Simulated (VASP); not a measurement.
A run of VASP 6.6.1 is set up as follows.

POSCAR

```
BAs
1.0
    0.0000000000      2.3513091663      2.3513091663
    2.3513091663      0.0000000000      2.3513091663
    2.3513091663      2.3513091663      0.0000000000
B As
1 1
Direct
    0.0000000000      0.0000000000      0.0000000000
    0.2500000000      0.2500000000      0.2500000000
```

Contents of INCAR.step1:

```
SYSTEM = BAs
PREC     = Accurate       ! precision mode
ENCUT    = 550            ! plane-wave cutoff, eV
ISMEAR   = -1             ! smearing method
SIGMA    = 0.1            ! smearing width, eV
LREAL    = .False.        ! projectors in reciprocal space
LASPH    = .True.         ! aspherical terms in the spheres
NELM     = 120            ! most SCF steps
NBANDS   = 11             ! bands
GGA      = PE             ! functional
ALGO     = Normal         ! electronic algorithm
EDIFF    = 1E-5           ! SCF threshold, eV
LWAVE    = .True.         ! write WAVECAR
LCHARG   = .False.        ! write CHGCAR
GGA_COMPAT= .False.
```

INCAR.step2

```
SYSTEM = BAs
PREC     = Accurate       ! precision mode
ENCUT    = 550            ! plane-wave cutoff, eV
EDIFF    = 1E-6           ! SCF threshold, eV
ISMEAR   = -1             ! smearing method
SIGMA    = 0.1            ! smearing width, eV
LREAL    = .False.        ! projectors in reciprocal space
LASPH    = .True.         ! aspherical terms in the spheres
NELM     = 120            ! most SCF steps
ALGO     = Normal         ! electronic algorithm
ISIF     = 2              ! what is computed and relaxed
LWAVE    = .False.        ! write WAVECAR
LCHARG   = .True.         ! write CHGCAR
METAGGA  = R2SCAN         ! meta-GGA
LMIXTAU  = .True.       
LELF     = .True.         ! ELF
LVHAR    = .True.       
NBANDS   = 11             ! bands
ISTART   = 1            
GGA_COMPAT= .False.
```

KPOINTS

```
Automatic mesh
0
Gamma
  15 15 15
  0 0 0
```

Potentials or basis: VASP PAW PBE potentials, release 64 (B, As).

Launch:

```console
$ cat potpaw_PBE.64/B/POTCAR potpaw_PBE.64/As/POTCAR > POTCAR
$ cp INCAR.step1 INCAR
$ mpirun -np 1 vasp_std > vasp.out
$ cp INCAR.step2 INCAR
$ mpirun -np 1 vasp_std > vasp.out
```

Predict the pressure.

8.4 GPa.

What does it give for the band gap on the k mesh?

1.32 eV (least direct gap 3.50 eV).

Caveat: the cell stands under pressure; the PAW data sets were made with another functional, which shifts forces and pressure a little; an odd mesh through Γ misses points on the zone boundary, where band edges can lie.

The r2SCAN single point behind this (2 atoms in its input) took 2.8 min on one MPI rank of Intel Xeon (Emerald Rapids). The host was shared, so the time is rough.
